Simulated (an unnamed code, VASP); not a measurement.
## Two plane-wave programs on Ag

File INCAR:

```
ALGO = Fast
EDIFF = 1E-6
EDIFFG = -0.001
ENCUT = 600
GGA = PS
IBRION = 2
ISIF = 3
ISMEAR = -1
LASPH = True
LCHARG = False
LREAL = False
LWAVE = False
NELM = 60
NSW = 80
PREC = Accurate
SIGMA = 0.15
```

Contents of KPOINTS:

```
k-points
0
Gamma
  20 20 20
```

Contents of POSCAR:

```
Ag
1.0
    0.0000000000      2.0272056338      2.0272056338
    2.0272056338      0.0000000000      2.0272056338
    2.0272056338      2.0272056338      0.0000000000
Ag
1
Direct
    0.0000000000      0.0000000000      0.0000000000
```

Input for the unnamed code:

```yaml
crystal:
  lattice:
    - [0.0, 2.0272056338, 2.0272056338]
    - [2.0272056338, 0.0, 2.0272056338]
    - [2.0272056338, 2.0272056338, 0.0]
  atoms:
    - { symbol: Ag, position: [0.0, 0.0, 0.0] }
basis:
  ecutwfc: 420
kpoints:
  mp_grid: { grid: [20, 20, 20] }
hamiltonian:
  xc: pbesol
scf:
  occupations: { method: fermi_dirac, width: 0.15 }
output:
  forces: true
  stress: true
  eigenvalues: true
relax:
  adjacent_minimum: "off"
  f_tol: 0.001
  max_steps: 60
  cell: { stress_tol: 0.01 }
```

Alike in both runs: task relaxation of cell and atoms; functional PBEsol; k mesh 20 × 20 × 20; occupations fermi-dirac, width 0.15 eV; no spin polarisation.

```csv
,VASP,unnamed code
version,VASP 6.6.1,unnamed code
potentials or method,"VASP PAW PBE potentials, release 64 (Ag)","scalar-relativistic, plane waves, PAW"
plane-wave cutoff (eV),600,420
valence electrons in the cell,11,19
```

The unnamed code gave:

- gap on the k mesh at the Fermi level, each at its own relaxed structure (eV): none
- relaxed volume (Å³/atom): 16.66
- relaxed length of the cell vector where the two differ most in proportion (Å): 2.867

Which values does VASP return?

gap on the k mesh at the Fermi level, each at its own relaxed structure (eV): none; relaxed volume (Å³/atom): 16.63; relaxed length of the cell vector where the two differ most in proportion (Å): 2.865.

VASP's potentials were made for PBE, not for PBEsol. A gap of «none» marks a metal or a gap that the smearing closes. VASP's potentials hold 11 valence electrons a cell and the unnamed code's 19, so a difference there can come from the potentials and not from the codes.

Time and hardware:

- unnamed code: 8.6 s of wall time on 1 thread (processor not recorded), started by `dft run input.yaml --threads 1 --pin off --max-ram 2560MiB --backend cpu --events-out ev --progress --plain --runs-dir out`.

Each run was timed once on a host shared with other jobs, which can slow it. The unnamed code's time covers its whole relaxation, of 2 steps. The unnamed code was a development build.
